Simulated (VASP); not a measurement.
Runs of VASP 6.6.1 on CeO2. It takes space group Fm-3m (No. 225, cubic). Conventional cell: a = 5.362 Å, b = 5.362 Å, c = 5.362 Å, α = 90.00°, β = 90.00°, γ = 90.00°. Ce (site symmetry m-3m) has 8 O at 2.32 Å within 3.1 Å. Within 3.1 Å of O (site symmetry -43m) lie 4 Ce at 2.32 Å and 6 O at 2.68 Å. 

```csv
spin,fixed moment (μB),pressure (GPa),moment (μB)
"collinear, ferromagnetic start",-,16.2,0.00
"collinear, zero start",0.0,16.2,0.00
"collinear, ferromagnetic start",2.0,33.9,2.00
"collinear, ferromagnetic start",4.0,(a),4.00
```

Alike in all rows: task single point; level PBE+U; potentials or basis VASP PAW PBE potentials, release 64 (Ce, O); Ce f U = 4.7 eV; cell as given; k mesh 6 × 6 × 6; cutoff (eV) 600; smearing fermi-dirac 0.02 eV.

Problem. Estimate the missing entries.

Solution. (a) 47.2.

Caveats: the magnetic or orbital state may not be the lowest; the cell stands under pressure; the total moment is fixed, so each spin has its own Fermi level and the state may be an excited one (at least some runs); the moments typed at the start vanished in this run (at least some runs); the total moment is fixed, so each spin has its own Fermi level (at least some runs).

Time and hardware: 4 timed runs behind this (PBE+U single point; inputs of 3 atoms) needed 40 to 77 s of wall time each, on one MPI rank of Intel Xeon (Emerald Rapids) or Intel Xeon 8481C. Launch command: `mpirun -np 1 vasp_std > vasp.out`. The hosts were shared with other jobs.
